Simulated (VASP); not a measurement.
Set up this calculation in VASP 6.6.1, as the native input.

```
Task                               : single point
Functional                         : PBE0
Potentials or basis                : VASP PAW PBE potentials, release 64 (Cd, F, Ca_sv)
Cutoff                             : 520 eV
k mesh                             : 4 × 4 × 4
Occupations                        : gaussian, width 0.01 eV
Spin                               : no spin polarisation
Dipole correction                  : no
Grid for exact exchange (PRECFOCK) : Fast
Further INCAR settings             : ALGO = Normal; EDIFF = 1e-07; NBANDS = 34
Share of exact exchange            : 0.25
```

CaCdF4:

```xyz
6
Lattice="3.8287 0.0000 0.0000 0.0000 3.8287 0.0000 0.0000 0.0000 5.4149" Properties=species:S:1:pos:R:3 pbc="T T T"
Cd    0.0000    0.0000    0.0000
F     0.0000    1.9143    4.0653
F     0.0000    1.9143    1.3496
F     1.9143    0.0000    1.3496
F     1.9143    0.0000    4.0653
Ca    1.9143    1.9143    2.7074
```

The input as run:

POSCAR

```
CaCdF4
1.0
    3.8286744724      0.0000000000      0.0000000000
    0.0000000000      3.8286744724      0.0000000000
    0.0000000000      0.0000000000      5.4148610482
Cd F Ca
1 4 1
Direct
    0.0000000000      0.0000000000      0.0000000000
    0.0000000000      0.5000000000      0.7507684840
    0.0000000000      0.5000000000      0.2492315160
    0.5000000000      0.0000000000      0.2492315160
    0.5000000000      0.0000000000      0.7507684840
    0.5000000000      0.5000000000      0.5000000000
```

INCAR.step1

```
PREC     = Accurate       # precision mode
ENCUT    = 520            # plane-wave cutoff, eV
EDIFF    = 1E-5           # SCF threshold, eV
ISMEAR   = 0              # smearing method
SIGMA    = 0.01           # smearing width, eV
LREAL    = False          # projectors in reciprocal space
LASPH    = True           # aspherical terms in the spheres
NELM     = 100            # most SCF steps
ALGO     = Normal         # electronic algorithm
ISIF     = 2              # what is computed and relaxed
LWAVE    = True           # write WAVECAR
LCHARG   = False          # write CHGCAR
GGA      = PE             # functional
NBANDS   = 34             # bands
KPAR     = 2
```

INCAR.step2

```
PREC     = Accurate       # precision mode
ENCUT    = 520            # plane-wave cutoff, eV
EDIFF    = 1E-7           # SCF threshold, eV
ISMEAR   = 0              # smearing method
SIGMA    = 0.01           # smearing width, eV
LREAL    = False          # projectors in reciprocal space
LASPH    = True           # aspherical terms in the spheres
NELM     = 100            # most SCF steps
ALGO     = Normal         # electronic algorithm
ISIF     = 2              # what is computed and relaxed
LWAVE    = False          # write WAVECAR
LCHARG   = False          # write CHGCAR
GGA      = PE             # functional
LHFCALC  = True           # exact exchange
AEXX     = 0.25           # exact-exchange fraction
PRECFOCK = Fast         
ISTART   = 1            
NBANDS   = 34             # bands
KPAR     = 2
```

KPOINTS

```
Automatic mesh
0
Gamma
  4 4 4
```

Potentials or basis: VASP PAW PBE potentials, release 64 (Cd, F, Ca_sv).

Command:

```bash
$ cat potpaw_PBE.64/Cd/POTCAR potpaw_PBE.64/F/POTCAR potpaw_PBE.64/Ca_sv/POTCAR > POTCAR
$ cp INCAR.step1 INCAR
$ mpirun -np 2 vasp_std > vasp.out
$ cp INCAR.step2 INCAR
$ mpirun -np 2 vasp_std > vasp.out
```

Results of the run:

| Quantity | Value |
| --- | --- |
| Pressure | 2.0 GPa |
| Largest force | 0.024 eV/Å |
| Band gap on the k mesh | 7.11 eV (least direct gap 7.33 eV) |

Caveat: the PAW data sets were made with another functional, which shifts forces and pressure a little.

Wall time 23 min on 2 MPI ranks on Intel(R) Xeon(R) Platinum 8488C (Sapphire Rapids), on a shared host, peak memory 0.23 GiB a rank.
